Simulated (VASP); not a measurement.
Write the native input for VASP 6.6.1 that does the following.

* Task: single point
* Functional: LDA
* Potentials or basis: VASP PAW LDA potentials, release 64 (Al, Sb, La)
* Cutoff: 520 eV
* k mesh: 5 × 5 × 5
* Occupations: gaussian, width 0.05 eV
* Spin: no spin polarisation
* Dipole correction: no
* Further INCAR settings: ALGO = Normal; EDIFF = 1e-06; NBANDS = 28

The structure of La3AlSb lies in POSCAR:

```
La3AlSb
1.0
    5.8498242847      0.0000000000      0.0000000000
    0.0000000000      5.8498242847      0.0000000000
    0.0000000000      0.0000000000      5.8498242847
Al Sb La
1 1 3
Direct
    0.0000000000      0.0000000000      0.0000000000
    0.5000000000      0.5000000000      0.5000000000
    0.5000000000      0.5000000000      0.0000000000
    0.0000000000      0.5000000000      0.5000000000
    0.5000000000      0.0000000000      0.5000000000
```

The input as run:

INCAR

```
ALGO = Normal
EDIFF = 1E-6
ENCUT = 520
GGA = CA
ISIF = 2
ISMEAR = 0
LASPH = T
LCHARG = F
LREAL = F
LWAVE = F
NBANDS = 28
NELM = 80
PREC = Accurate
SIGMA = 0.05
```

KPOINTS

```
k-points
0
Gamma
  5 5 5
```

Potentials or basis: VASP PAW LDA potentials, release 64 (Al, Sb, La).

Command:

```console
$ cat potpaw_LDA.64/Al/POTCAR potpaw_LDA.64/Sb/POTCAR potpaw_LDA.64/La/POTCAR > POTCAR
$ mpirun -np 1 vasp_std > vasp.out
```

It gave:

* Pressure: 0.0 GPa
* Band gap on the k mesh: zero (an odd number of electrons rules out a gap without spin polarisation)

Caveat: spin-orbit coupling is left out, which moves the levels of the heavy elements.

Run time: 54 s on 1 thread of Intel Xeon 8481C (shared host), peak memory 0.29 GiB.
